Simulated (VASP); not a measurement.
# HfO2 in VASP: notebook, part 3 of 3

VASP 6.6.1.

## (5) Single point, PBE+D3(BJ)

This run uses another cell than the first one.

File INCAR:

```
SYSTEM = HfO2
PREC = Accurate ; ENCUT = 520
EDIFF = 1E-6 ; ISMEAR = 0
SIGMA = 0.02 ; LREAL = .False.
LASPH = .True. ; NELM = 120
ALGO = Normal ; ISIF = 2
LWAVE = .False. ; LCHARG = .False.
LDIPOL = .True. ; IDIPOL = 3
DIPOL = 0.5 0.5 0.500 ; GGA = PE
IVDW = 12 ; NBANDS = 18
GGA_COMPAT = .False. ; NELMDL = -8
```

File KPOINTS:

```
Automatic mesh
0
Gamma
  9 9 1
  0 0 0
```

File POSCAR:

```
HfO2
1.0
    3.0700000000      0.0000000000      0.0000000000
   -1.5350000000      2.6586979896      0.0000000000
    0.0000000000      0.0000000000     32.0000000000
Hf O
1 2
Direct
    0.0000000000      0.0000000000      0.5000000000
    0.3333333333      0.6666666667      0.5314843750
    0.6666666667      0.3333333333      0.4685156250
```

Potentials or basis: VASP PAW PBE potentials, release 64 (Hf_pv, O).

On the command line:

```bash
$ cat potpaw_PBE.64/Hf_pv/POTCAR potpaw_PBE.64/O/POTCAR > POTCAR
$ mpirun -np 1 vasp_std > vasp.out
```

OUTCAR:

```text
SYSTEM = HfO2
   PREC = Accurate
   ENCUT = 520
   EDIFF = 1E-6
   ISMEAR = 0
   LREAL = .False.
   LASPH = .True.
   NELM = 120
   ISIF = 2
   GGA = PE
   IVDW = 12
   NELMDL = -8
 IVDW          = 12

 ion  position               nearest neighbor table
   1  0.000  0.000  0.500-   2 2.04   3 2.04   2 2.04   3 2.04   3 2.04   2 2.04
   2  0.333  0.667  0.531-   1 2.04   1 2.04   1 2.04
   3  0.667  0.333  0.469-   1 2.04   1 2.04   1 2.04

  LATTYP: Found a hexagonal cell.
 ALAT       =     3.0700000000
 C/A-ratio  =    10.4234527687

  Lattice vectors:

 A1 = (   3.0700000000,   0.0000000000,   0.0000000000)
 A2 = (  -1.5350000000,   2.6586979896,   0.0000000000)
 A3 = (   0.0000000000,   0.0000000000,  32.0000000000)

Analysis of symmetry for initial positions (statically):
=====================================================================
 Subroutine PRICEL returns:
 Original cell was already a primitive cell.

 Routine SETGRP: Setting up the symmetry group for a
 hexagonal supercell.

 Subroutine GETGRP returns: Found 12 space group operations
 (whereof 12 operations were pure point group operations)
 out of a pool of 24 trial point group operations.

The static configuration has the point symmetry D_3d.

Analysis of symmetry for dynamics (positions and initial velocities):
=====================================================================
 Subroutine PRICEL returns:
 Original cell was already a primitive cell.

 Routine SETGRP: Setting up the symmetry group for a
 hexagonal supercell.

 Subroutine GETGRP returns: Found 12 space group operations
 (whereof 12 operations were pure point group operations)
 out of a pool of 24 trial point group operations.

The dynamic configuration has the point symmetry D_3d.

 Subroutine INISYM returns: Found 12 space group operations
 (whereof 12 operations are pure point group operations),
 and found     1 'primitive' translations

----------------------------------------------------------------------------------------

                                     Primitive cell
[... 108 lines left out ...]
   IVDW    =    12    specifies the selected vdW correction
   LEPSILON=     F    determine dielectric tensor
   LRPA    =     F    only Hartree local field effects (RPA)
 non-spin polarized calculation
 Gauss-broadening in eV      SIGMA  =   0.02
  energy-cutoff  :      520.00
  volume of cell :      261.19
 maximum number of plane-waves:      7062
 NGX is ok and might be reduce to    24
   NGX = 11   NGY = 11   NGZ =119

 dipolmoment           0.000000      0.000000      0.000000 electrons x Angstroem

 number of electron      21.9999997 magnetization

 dipolmoment           0.000000      0.000000     -0.000000 electrons x Angstroem

 Free energy of the ion-electron system (eV)
  ---------------------------------------------------
  ext. energy  EPLUGINS =         0.00000000
  ---------------------------------------------------
  free energy    TOTEN  =       -29.45506482 eV

  energy without entropy =      -29.45506482  energy(sigma->0) =      -29.45506482

 E-fermi :  -6.8236     XC(G=0):  -1.8402

 val. band max:       -6.9129967371   @ k =   0.2222   0.1111   0.0000
 cond. band min:      -1.9056855809   @ k =   0.4444  -0.0000   0.0000
 fundamental gap:      5.0073111562
 Fermi energy:        -6.8235635926

 k-point     1 :       0.0000    0.0000    0.0000
  band No.  band energies     occupation
      1     -35.4199      2.00000
      2     -34.7624      2.00000
      3     -34.7624      2.00000
      4     -24.2488      2.00000
      5     -22.0265      2.00000
      6     -10.5729      2.00000
[... 229 lines left out ...]
      5     -22.6547      2.00000
      6      -9.8428      2.00000
[... 10 lines left out ...]
     17       6.3073      0.00000
     18       7.0744      0.00000

------------------------ aborting loop because EDIFF is reached ----------------------------------------

 vacuum level on the upper side and lower side of the slab       (xc-potential included)        -0.007        -0.007

 Edisp (eV)   -0.36087

 E8    (eV) :    -0.1639

  FORCE on cell =-STRESS in cart. coord.  units (eV):
  Direction    XX          YY          ZZ          XY          YZ          ZX
  --------------------------------------------------------------------------------------
  -------------------------------------------------------------------------------------
  Total       7.49686     7.49686     1.51915     0.00000     0.00000     0.00000
  in kB      45.98676    45.98676     9.31866     0.00000     0.00000     0.00000
  external pressure =       33.76 kB  Pullay stress =        0.00 kB

 VOLUME and BASIS-vectors are now :
 -----------------------------------------------------------------------------
  energy-cutoff  :      520.00
  volume of cell :      261.19
      direct lattice vectors                 reciprocal lattice vectors
     3.070000000  0.000000000  0.000000000     0.325732899  0.188061977  0.000000000
    -1.535000000  2.658697990  0.000000000     0.000000000  0.376123954  0.000000000
     0.000000000  0.000000000 32.000000000     0.000000000  0.000000000  0.031250000

 POSITION                                       TOTAL-FORCE (eV/Angst)
 -----------------------------------------------------------------------------------
      0.00000      0.00000     16.00000        -0.000000      0.000000      0.000000
     -0.00000      1.77247     17.00750        -0.000000     -0.000000      0.779121
      1.53500      0.88623     14.99250         0.000000      0.000000     -0.779121
 -----------------------------------------------------------------------------------
    total drift:                                0.000000      0.000000     -0.000000

  FREE ENERGIE OF THE ION-ELECTRON SYSTEM (eV)
  ---------------------------------------------------
  free  energy   TOTEN  =       -29.8159332230 eV

  energy  without entropy=      -29.8159332230  energy(sigma->0) =      -29.81593322

 vacuum level on the upper side and lower side of the slab         1.368         1.368
```

OSZICAR:

```text
N       E                     dE             d eps       ncg     rms          rms(c)
DAV:   1     0.148984525759E+03    0.14898E+03   -0.10293E+04   552   0.897E+02
DAV:   2    -0.147880571515E+02   -0.16377E+03   -0.15456E+03   596   0.213E+02
DAV:   3    -0.342328155880E+02   -0.19445E+02   -0.19385E+02   532   0.781E+01
[... 18 lines left out ...]
DAV:  22    -0.294550456211E+02   -0.25343E-04   -0.66545E-07   508   0.289E-03    0.781E-03
DAV:  23    -0.294550583146E+02   -0.12693E-04   -0.24526E-07   482   0.219E-03    0.726E-04
DAV:  24    -0.294550631736E+02   -0.48590E-05   -0.13633E-07   430   0.120E-03    0.147E-03
DAV:  25    -0.294550642189E+02   -0.10453E-05   -0.13265E-08   506   0.475E-04    0.153E-03
DAV:  26    -0.294550648221E+02   -0.60318E-06   -0.49672E-09   430   0.313E-04
   1 F= -.29815933E+02 E0= -.29815933E+02  d E =-.346036E-11
```

stdout:

```text
POSCAR found type information on POSCAR HfO
 POSCAR found :  2 types and       3 ions
 scaLAPACK will be used
 LDA part: xc-table for (Slater+PW92), standard interpolation
 POSCAR, INCAR and KPOINTS ok, starting setup
 FFT: planning ... GRIDC
 FFT: planning ... GRID_SOFT
 FFT: planning ... GRID
 WAVECAR not read
 entering main loop
```

Wall time 52 s (1 thread of Intel Xeon 6975P-C (Granite Rapids), shared host); peak memory 0.39 GiB.

Results:

| Property | Result |
| --- | --- |
| Free energy | -29.8159 eV |
| Largest force | 0.779 eV/Å |
| Band gap on the k mesh | 5.01 eV (least direct gap 5.31 eV) |
| Dispersion energy per atom | -0.120 eV |

Forces on the atoms (eV/Å):
```
Hf   0.000  0.000  0.000
O    0.000  0.000  0.779
O    0.000  0.000 -0.779
```

Caveat: spin-orbit coupling is left out, which moves the levels of the heavy elements.

## (6) Single point, PBE+D3(BJ)

This run uses another cell than the first one.

File INCAR:

```
SYSTEM = HfO2
  PREC = Accurate
  ENCUT = 520
  EDIFF = 1E-6
  ISMEAR = 0
  SIGMA = 0.02
  LREAL = .FALSE.
  LASPH = .TRUE.
  NELM = 120
  ALGO = Normal
  ISIF = 2
  LWAVE = .FALSE.
  LCHARG = .TRUE.
  LDIPOL = .TRUE.
  IDIPOL = 3
  DIPOL = 0.5 0.5 0.500
  GGA = PE
  IVDW = 12
  LELF = .TRUE.
  LVHAR = .TRUE.
  LVACPOTAV = .TRUE.
  NBANDS = 18
  GGA_COMPAT = .FALSE.
  NELMDL = -8
```

File KPOINTS:

```
Automatic mesh
0
G
  9 9 1
  0 0 0
```

File POSCAR:

```
HfO2
1.0
    3.0700000000      0.0000000000      0.0000000000
   -1.5350000000      2.6586979896      0.0000000000
    0.0000000000      0.0000000000     32.0000000000
Hf O
1 2
Direct
    0.0000000000      0.0000000000      0.5000000000
    0.3333333333      0.6666666667      0.5335937500
    0.6666666667      0.3333333333      0.4664062500
```

Potentials or basis: VASP PAW PBE potentials, release 64 (Hf_pv, O).

On the command line:

```bash
$ cat potpaw_PBE.64/Hf_pv/POTCAR potpaw_PBE.64/O/POTCAR > POTCAR
$ mpirun -np 1 vasp_std > vasp.out
```

OUTCAR:

```text
SYSTEM = HfO2
   PREC = Accurate
   ENCUT = 520
   EDIFF = 1E-6
   ISMEAR = 0
   LREAL = .FALSE.
   LASPH = .TRUE.
   NELM = 120
   ISIF = 2
   GGA = PE
   IVDW = 12
   NELMDL = -8
 IVDW          = 12

 ion  position               nearest neighbor table
   1  0.000  0.000  0.500-   2 2.07   3 2.07   2 2.07   3 2.07   3 2.07   2 2.07
   2  0.333  0.667  0.534-   1 2.07   1 2.07   1 2.07
   3  0.667  0.333  0.466-   1 2.07   1 2.07   1 2.07

  LATTYP: Found a hexagonal cell.
 ALAT       =     3.0700000000
 C/A-ratio  =    10.4234527687

  Lattice vectors:

 A1 = (   3.0700000000,   0.0000000000,   0.0000000000)
 A2 = (  -1.5350000000,   2.6586979896,   0.0000000000)
 A3 = (   0.0000000000,   0.0000000000,  32.0000000000)

Analysis of symmetry for initial positions (statically):
=====================================================================
 Subroutine PRICEL returns:
 Original cell was already a primitive cell.

 Routine SETGRP: Setting up the symmetry group for a
 hexagonal supercell.

 Subroutine GETGRP returns: Found 12 space group operations
 (whereof 12 operations were pure point group operations)
 out of a pool of 24 trial point group operations.

The static configuration has the point symmetry D_3d.

Analysis of symmetry for dynamics (positions and initial velocities):
=====================================================================
 Subroutine PRICEL returns:
 Original cell was already a primitive cell.

 Routine SETGRP: Setting up the symmetry group for a
 hexagonal supercell.

 Subroutine GETGRP returns: Found 12 space group operations
 (whereof 12 operations were pure point group operations)
 out of a pool of 24 trial point group operations.

The dynamic configuration has the point symmetry D_3d.

 Subroutine INISYM returns: Found 12 space group operations
 (whereof 12 operations are pure point group operations),
 and found     1 'primitive' translations

----------------------------------------------------------------------------------------

                                     Primitive cell
[... 108 lines left out ...]
   IVDW    =    12    specifies the selected vdW correction
   LEPSILON=     F    determine dielectric tensor
   LRPA    =     F    only Hartree local field effects (RPA)
 non-spin polarized calculation
 Gauss-broadening in eV      SIGMA  =   0.02
  energy-cutoff  :      520.00
  volume of cell :      261.19
 maximum number of plane-waves:      7062
 NGX is ok and might be reduce to    24
   NGX = 11   NGY = 11   NGZ =119

 dipolmoment           0.000000      0.000000      0.000000 electrons x Angstroem

 number of electron      21.9999997 magnetization

 dipolmoment           0.000000      0.000000     -0.000000 electrons x Angstroem

 Free energy of the ion-electron system (eV)
  ---------------------------------------------------
  ext. energy  EPLUGINS =         0.00000000
  ---------------------------------------------------
  free energy    TOTEN  =       -29.46689743 eV

  energy without entropy =      -29.46689743  energy(sigma->0) =      -29.46689743

 E-fermi :  -6.9652     XC(G=0):  -1.8613

 val. band max:       -7.1453382239   @ k =   0.2222   0.1111   0.0000
 cond. band min:      -2.6074046102   @ k =   0.4444  -0.0000   0.0000
 fundamental gap:      4.5379336137
 Fermi energy:        -6.9651821848

 k-point     1 :       0.0000    0.0000    0.0000
  band No.  band energies     occupation
      1     -35.7614      2.00000
      2     -35.1558      2.00000
      3     -35.1558      2.00000
      4     -24.2305      2.00000
      5     -22.2845      2.00000
      6     -10.7366      2.00000
[... 229 lines left out ...]
      5     -22.8191      2.00000
      6      -9.9480      2.00000
[... 10 lines left out ...]
     17       6.3808      0.00000
     18       7.0619      0.00000

------------------------ aborting loop because EDIFF is reached ----------------------------------------

 vacuum level on the upper side and lower side of the slab       (xc-potential included)        -0.136        -0.136

 Edisp (eV)   -0.35831

 E8    (eV) :    -0.1630

  FORCE on cell =-STRESS in cart. coord.  units (eV):
  Direction    XX          YY          ZZ          XY          YZ          ZX
  --------------------------------------------------------------------------------------
  -------------------------------------------------------------------------------------
  Total       5.36217     5.36217    -1.37945     0.00000     0.00000     0.00000
  in kB      32.89225    32.89225    -8.46174     0.00000     0.00000     0.00000
  external pressure =       19.11 kB  Pullay stress =        0.00 kB

 VOLUME and BASIS-vectors are now :
 -----------------------------------------------------------------------------
  energy-cutoff  :      520.00
  volume of cell :      261.19
      direct lattice vectors                 reciprocal lattice vectors
     3.070000000  0.000000000  0.000000000     0.325732899  0.188061977  0.000000000
    -1.535000000  2.658697990  0.000000000     0.000000000  0.376123954  0.000000000
     0.000000000  0.000000000 32.000000000     0.000000000  0.000000000  0.031250000

 POSITION                                       TOTAL-FORCE (eV/Angst)
 -----------------------------------------------------------------------------------
      0.00000      0.00000     16.00000         0.000000      0.000000      0.000000
     -0.00000      1.77247     17.07500        -0.000000      0.000000     -0.618391
      1.53500      0.88623     14.92500         0.000000     -0.000000      0.618391
 -----------------------------------------------------------------------------------
    total drift:                                0.000000      0.000000     -0.000000

  FREE ENERGIE OF THE ION-ELECTRON SYSTEM (eV)
  ---------------------------------------------------
  free  energy   TOTEN  =       -29.8252032871 eV

  energy  without entropy=      -29.8252032871  energy(sigma->0) =      -29.82520329

 vacuum level on the upper side and lower side of the slab         1.415         1.415
```

OSZICAR:

```text
N       E                     dE             d eps       ncg     rms          rms(c)
DAV:   1     0.146508624647E+03    0.14651E+03   -0.10256E+04   552   0.897E+02
DAV:   2    -0.143499478852E+02   -0.16086E+03   -0.15253E+03   602   0.211E+02
DAV:   3    -0.340621806468E+02   -0.19712E+02   -0.19642E+02   512   0.773E+01
[... 18 lines left out ...]
DAV:  22    -0.294668827490E+02   -0.13317E-04   -0.23582E-07   544   0.199E-03    0.476E-03
DAV:  23    -0.294668921339E+02   -0.93849E-05   -0.17938E-07   456   0.162E-03    0.113E-03
DAV:  24    -0.294668955441E+02   -0.34101E-05   -0.64552E-08   494   0.830E-04    0.192E-04
DAV:  25    -0.294668970638E+02   -0.15197E-05   -0.27159E-08   450   0.526E-04    0.451E-04
DAV:  26    -0.294668974335E+02   -0.36975E-06   -0.38037E-09   500   0.232E-04
   1 F= -.29825203E+02 E0= -.29825203E+02  d E =-.964454E-38
```

stdout:

```text
POSCAR found type information on POSCAR HfO
 POSCAR found :  2 types and       3 ions
 scaLAPACK will be used
 LDA part: xc-table for (Slater+PW92), standard interpolation
 POSCAR, INCAR and KPOINTS ok, starting setup
 FFT: planning ... GRIDC
 FFT: planning ... GRID_SOFT
 FFT: planning ... GRID
 WAVECAR not read
 entering main loop
```

Run time: 54 s. Hardware: 1 thread of Intel Xeon 6975P-C (Granite Rapids), shared host; peak memory 0.39 GiB.

What came out:

* Free energy: -29.8252 eV
* Largest force: 0.618 eV/Å
* Band gap on the k mesh: 4.54 eV (least direct gap 4.90 eV)
* Dispersion energy per atom: -0.119 eV
* Ionisation potential of the upper face: 8.56 eV

Forces on the atoms (eV/Å):
```
Hf   0.000  0.000  0.000
O    0.000  0.000 -0.618
O    0.000  0.000  0.618
```

Caveat: spin-orbit coupling is left out, which moves the levels of the heavy elements.

## (7) Single point, PBE+D3(BJ)

This run uses another cell than the first one.

File INCAR:

```
SYSTEM = HfO2
PREC = Accurate
ENCUT = 520
EDIFF = 1E-6
ISMEAR = 0
SIGMA = 0.02
LREAL = .FALSE.
LASPH = .TRUE.
NELM = 120
ALGO = Normal
ISIF = 2
LWAVE = .FALSE.
LCHARG = .TRUE.
LDIPOL = .TRUE.
IDIPOL = 3
DIPOL = 0.5 0.5 0.500
GGA = PE
IVDW = 12
LELF = .TRUE.
LVHAR = .TRUE.
LVACPOTAV = .TRUE.
NBANDS = 18
GGA_COMPAT = .FALSE.
NELMDL = -8
```

File KPOINTS:

```
regular mesh
0
G
  9 9 1
  0 0 0
```

File POSCAR:

```
HfO2
1.0
    3.0700000000      0.0000000000      0.0000000000
   -1.5350000000      2.6586979896      0.0000000000
    0.0000000000      0.0000000000     32.0000000000
Hf O
1 2
Direct
    0.0000000000      0.0000000000      0.5000000000
    0.3333333333      0.6666666667      0.5283125000
    0.6666666667      0.3333333333      0.4716875000
```

On the command line:

```bash
$ cat potpaw_PBE.64/Hf_pv/POTCAR potpaw_PBE.64/O/POTCAR > POTCAR
$ mpirun -np 1 vasp_std > vasp.out
```

Wall time 52 s (1 thread of Intel Xeon 6975P-C (Granite Rapids), shared host); peak memory 0.39 GiB.

It converged, with:

- Free energy: -29.4258 eV
- Largest force: 3.108 eV/Å
- Band gap on the k mesh: 5.71 eV (least direct gap 5.93 eV)
- Dispersion energy per atom: -0.121 eV

Forces in eV/Å, atoms in the order of the input:
```
Hf   0.000  0.000  0.000
O    0.000  0.000  3.108
O    0.000  0.000 -3.108
```

Levels at points of the mesh, in eV from the valence-band top:
| k point | band 9 | band 10 | band 11 | band 12 | band 13 | band 14 |
| --- | --- | --- | --- | --- | --- | --- |
| (0.00, 0.00, 0.00) | -0.94 | -0.13 | -0.13 | 5.93 | 5.93 | 6.47 |

Caveat: spin-orbit coupling is left out, which moves the levels of the heavy elements.

## (8) The runs side by side

| cell | gap on the mesh (eV) | largest force (eV/Å) |
| --- | --- | --- |
| a = 2.983, b = 2.983, c = 32.000 Å, angles 90.0, 90.0, 120.0°, 3 atoms, atomic positions A | 4.83 | 1.09 |
| a = 3.070, b = 3.070, c = 32.000 Å, angles 90.0, 90.0, 120.0°, 3 atoms, atomic positions B | 5.64 | 3.93 |
| a = 3.070, b = 3.070, c = 32.000 Å, angles 90.0, 90.0, 120.0°, 3 atoms, atomic positions C | 5.48 | 2.30 |
| a = 3.070, b = 3.070, c = 32.000 Å, angles 90.0, 90.0, 120.0°, 3 atoms, atomic positions D | 5.01 | 0.78 |
| a = 3.070, b = 3.070, c = 32.000 Å, angles 90.0, 90.0, 120.0°, 3 atoms, atomic positions E | 4.54 | 0.62 |
| a = 3.070, b = 3.070, c = 32.000 Å, angles 90.0, 90.0, 120.0°, 3 atoms, atomic positions F | 5.71 | 3.11 |

Alike in all rows: task single point; level PBE+D3(BJ); potentials or basis VASP PAW PBE potentials, release 64 (Hf_pv, O); no spin polarisation; k mesh 9 × 9 × 1; cutoff (eV) 520; smearing gaussian 0.02 eV.

Caveats: spin-orbit coupling is left out, which moves the levels of the heavy elements.

Total energies depend on the potentials used, so only differences within one code and one set of settings carry meaning.
